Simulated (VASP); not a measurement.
A run of VASP 6.6.1 is set up as follows.

INCAR

```
ALGO = Normal
EDIFF = 1E-6
ENCUT = 520
GGA = PE
ISIF = 2
ISMEAR = 0
LASPH = True
LCHARG = False
LREAL = False
LWAVE = False
NBANDS = 72
NELM = 80
PREC = Accurate
SIGMA = 0.1
```

The input KPOINTS:

```
k-points
0
Gamma
  3 3 2
```

POSCAR

```
Lu2Tl
1.0
    5.2951660000      0.0000000000      0.0000000000
   -2.6475830000      4.5857500000      0.0000000000
    0.0000000000      0.0000000000      6.5970980000
Lu Tl
4 2
Direct
    0.3316347702      0.6568153519      0.7512403181
    0.6561498313      0.3302273347      0.2491572810
    0.0026521953     -0.0000752331     -0.0004339787
    0.0052718158      0.0023304803      0.5031756387
    0.3335335359      0.6723190318      0.2463440743
    0.6689790310      0.3359101565      0.7521673924
```

Potentials or basis: VASP PAW PBE potentials, release 64 (Lu, Tl_d).

Command:

```sh
$ cat potpaw_PBE.64/Lu/POTCAR potpaw_PBE.64/Tl_d/POTCAR > POTCAR
$ mpirun -np 1 vasp_std > vasp.out
```

(1) Estimate the largest force.

(2) Predict the band gap on the k mesh.

Results:

(1) 0.313 eV/Å.

(2) zero (band 63 reaches 4.92 eV, above the bottom of band 64 at 4.33 eV).

Caveat: the k points lie up to 0.48 Å⁻¹ apart; spin-orbit coupling is left out, which moves the levels of the heavy elements.

Cost: the PBE single point behind this (6 atoms in its input) took 2.6 min on one MPI rank of AMD EPYC 7R43 (Zen 3). The host was shared with other jobs.
